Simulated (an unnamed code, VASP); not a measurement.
One calculation of Se, two programs

```
Se
1.0
    14.00000    0.00000    0.00000
     0.00000   14.40000    0.00000
     0.00000    0.00000   14.80000
Se
1
Cartesian
  7.0000 7.2000 7.4000
```

Alike in both runs: task single point; functional PBEsol; k mesh 1 × 1 × 1; occupations fermi-dirac, width 0.01 eV; collinear spin.

|  | VASP | unnamed code |
| --- | --- | --- |
| version | VASP 6.6.1 | unnamed code |
| potentials or method | VASP PAW PBE potentials, release 64 (Se) | plane waves (420 eV) with PAW, scalar-relativistic |
| plane-wave cutoff (eV) | 520 | 420 |
| valence electrons in the cell | 6 | 16 |

```tsv
	VASP	unnamed code	unnamed code less VASP
net moment per atom (μB)	0.00	2.00	+2.000
size of the moment on the site where the two differ most (μB)	0.00	2.00	+2.000
```

The net moments are unlike, so the other rows may belong to different states. VASP's potentials were made for PBE, not for PBEsol, and the unnamed code warns of the same on its side. Site moments also hang on the region over which each program counts them. VASP's potentials hold 6 valence electrons a cell and the unnamed code's 16, so a difference there can come from the potentials and not from the codes. The unnamed code's warnings: negative readings unjudged, xc potential rough in thin density.

How long it took:

|  | VASP | unnamed code |
| --- | --- | --- |
| wall time | not given | 95 s |
| run on | 1 core | 4 threads |
| processor | Intel Xeon Platinum 8259CL (Skylake/Cascade Lake) | Arm Neoverse V2 |
| launch command | `mpirun -np 1 vasp_gam > vasp.out` | `dft run input.yaml --threads 4 --pin off --max-ram 8192MiB --backend cpu --events-out ev --progress --plain --runs-dir out` |

Each time is that of a single run on a shared host, so it is rough. A time includes anything else that the run computed. The unnamed code was a development build. These times show the scale of the cost.
